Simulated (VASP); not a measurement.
Set up this calculation in VASP 6.6.1, as the native input.

```yaml
Task: single point
Functional: r2SCAN
Potentials_or_basis: VASP PAW PBE potentials, release 64 (B, N)
Cutoff: 580 eV
k_mesh: 12 × 12 × 1
Occupations: gaussian, width 0.02 eV
Spin: no spin polarisation
Dipole_correction: yes
Further_INCAR_settings: ALGO = Normal; EDIFF = 1e-06; NBANDS = 11
```

BN, a slab with vacuum:

```
B N
1.0
     2.45700    0.00000    0.00000
    -1.22850    2.12782    0.00000
     0.00000    0.00000   28.00000
B N
1 1
Direct
  0.33333 0.66667 0.51530
  0.66667 0.33333 0.48470
```

These files were run (other wordings do the same):

POSCAR

```
BN
1.0
    2.4570000000      0.0000000000      0.0000000000
   -1.2285000000      2.1278244171      0.0000000000
    0.0000000000      0.0000000000     28.0000000000
B N
1 1
Direct
    0.3333333333      0.6666666667      0.5153035714
    0.6666666667      0.3333333333      0.4846964286
```

INCAR.step1

```
SYSTEM = BN
PREC = Accurate
ENCUT = 580
ISMEAR = 0
SIGMA = 0.02
LREAL = .False.
LASPH = .True.
NELM = 120
LDIPOL = .True.
IDIPOL = 3
DIPOL = 0.5 0.5 0.500
NBANDS = 11
GGA = PE
ALGO = Normal
EDIFF = 1E-5
LWAVE = .True.
LCHARG = .False.
GGA_COMPAT = .False.
NELMDL = -8
```

INCAR.step2

```
SYSTEM = BN
PREC = Accurate
ENCUT = 580
EDIFF = 1E-6
ISMEAR = 0
SIGMA = 0.02
LREAL = .False.
LASPH = .True.
NELM = 120
ALGO = Normal
ISIF = 2
LWAVE = .False.
LCHARG = .True.
LDIPOL = .True.
IDIPOL = 3
DIPOL = 0.5 0.5 0.500
METAGGA = R2SCAN
LMIXTAU = .True.
LELF = .True.
LVHAR = .True.
LVACPOTAV = .True.
NBANDS = 11
ISTART = 1
GGA_COMPAT = .False.
```

KPOINTS

```
regular mesh
0
Gamma
  12 12 1
  0 0 0
```

Potentials or basis: VASP PAW PBE potentials, release 64 (B, N).

Launch:

```bash
$ cat potpaw_PBE.64/B/POTCAR potpaw_PBE.64/N/POTCAR > POTCAR
$ cp INCAR.step1 INCAR
$ mpirun -np 1 vasp_std > vasp.out
$ cp INCAR.step2 INCAR
$ mpirun -np 1 vasp_std > vasp.out
```

It gave:

```json
{
  "Largest force": "9.240 eV/Å",
  "Band gap on the k mesh": "zero (band 4 reaches -3.58 eV, above the bottom of band 5 at -4.45 eV)"
}
```

Caveat: the PAW data sets were made with another functional, which shifts forces and pressure a little.

Run time: 120 s on 1 thread of AMD EPYC 9R45 96-Core Processor (Zen 5) (shared host), peak memory 0.28 GiB.
